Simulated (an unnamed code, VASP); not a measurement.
Ru2C in VASP and in the unnamed code

File INCAR:

```
SYSTEM = Ru2C
ALGO     = Normal         ! electronic algorithm
EDIFF    = 1E-6           ! SCF threshold, eV
ENCUT    = 600            ! plane-wave cutoff, eV
GGA      = PE             ! functional
GGA_COMPAT= .False.      
ISIF     = 2              ! what is computed and relaxed
ISMEAR   = 0              ! smearing method
LASPH    = .True.         ! aspherical terms in the spheres
LCHARG   = .False.        ! write CHGCAR
LREAL    = .False.        ! projectors in reciprocal space
LWAVE    = .False.        ! write WAVECAR
NBANDS   = 23             ! bands
NELM     = 120            ! most SCF steps
PREC     = Accurate       ! precision mode
SIGMA    = 0.1            ! smearing width, eV
```

KPOINTS

```
k-points
0
Gamma
  6 6 6
  0 0 0
```

Contents of POSCAR:

```
Ru2C
1.0
    1.5028977383      0.8676984138      4.4309751181
   -1.5028977383      0.8676984138      4.4309751181
    0.0000000000     -1.7353968275      4.4309751181
Ru C
2 1
Direct
    0.2479435920      0.2479435920      0.2479435920
    0.7520564080      0.7520564080      0.7520564080
    0.0000000000      0.0000000000      0.0000000000
```

Input for the unnamed code:

```yaml
crystal:
  lattice:
    - [1.5028977383, 0.8676984138, 4.4309751181]
    - [-1.5028977383, 0.8676984138, 4.4309751181]
    - [0.0, -1.7353968275, 4.4309751181]
  atoms:
    - { symbol: Ru, position: [0.247943592, 0.247943592, 0.247943592] }
    - { symbol: Ru, position: [0.752056408, 0.752056408, 0.752056408] }
    - { symbol: C, position: [0.0, 0.0, 0.0] }
basis:
  ecutwfc: 420
kpoints:
  mp_grid: { grid: [6, 6, 6] }
hamiltonian:
  xc: pbe
scf:
  occupations: { method: gaussian, width: 0.1 }
  lower_state_search: "off"
output:
  forces: true
  stress: true
  eigenvalues: true
```

Change from the starting cell: species swapped into the Cs2O type (R-3m, No. 166).

Alike in both runs: task single point; functional PBE; k mesh 6 × 6 × 6; occupations gaussian, width 0.1 eV; no spin polarisation.

|  | VASP | unnamed code |
| --- | --- | --- |
| version | VASP 6.6.1 | unnamed code |
| potentials or method | VASP PAW PBE potentials, release 64 (Ru_pv, C) | scalar-relativistic, plane waves, PAW |
| plane-wave cutoff (eV) | 600 | 420 |
| valence electrons in the cell | 32 | 36 |

VASP gave:

| Item | Value |
| --- | --- |
| gap on the k mesh at the Fermi level (eV) | none |
| pressure (GPa) | -0.3 |
| traceless stress, the component that is largest in VASP (GPa) | -0.01 |
| rms of the force components (eV/Å) | 0.051 |

Problem. Which values does the unnamed code return?

Solution. gap on the k mesh at the Fermi level (eV): none; pressure (GPa): -0.3; traceless stress, the component that is largest in VASP (GPa): 0.10; rms of the force components (eV/Å): 0.063.

Atom by atom the forces differ by 0.012 eV/Å (rms over components). A gap of «none» marks a metal or a gap that the smearing closes. VASP's potentials hold 32 valence electrons a cell and the unnamed code's 36, so a difference there can come from the potentials and not from the codes.

The k mesh is coarse, so the values compare programs but aren't converged.

Run times:

|  | VASP | unnamed code |
| --- | --- | --- |
| wall time | not given | 3.2 s |
| run on | 1 core | 1 thread |
| processor | Intel Xeon 8259CL | Intel Xeon Platinum 8259CL (Skylake/Cascade Lake) |
| launch command | `mpirun -np 1 vasp_std > vasp.out` | `dft run input.yaml --threads 1 --pin off --max-ram 2560MiB --backend cpu --events-out ev --progress --plain --runs-dir out` |

Each run was timed once on a shared host, so it is rough. A time includes anything else that the run computed. The unnamed code was a development build.
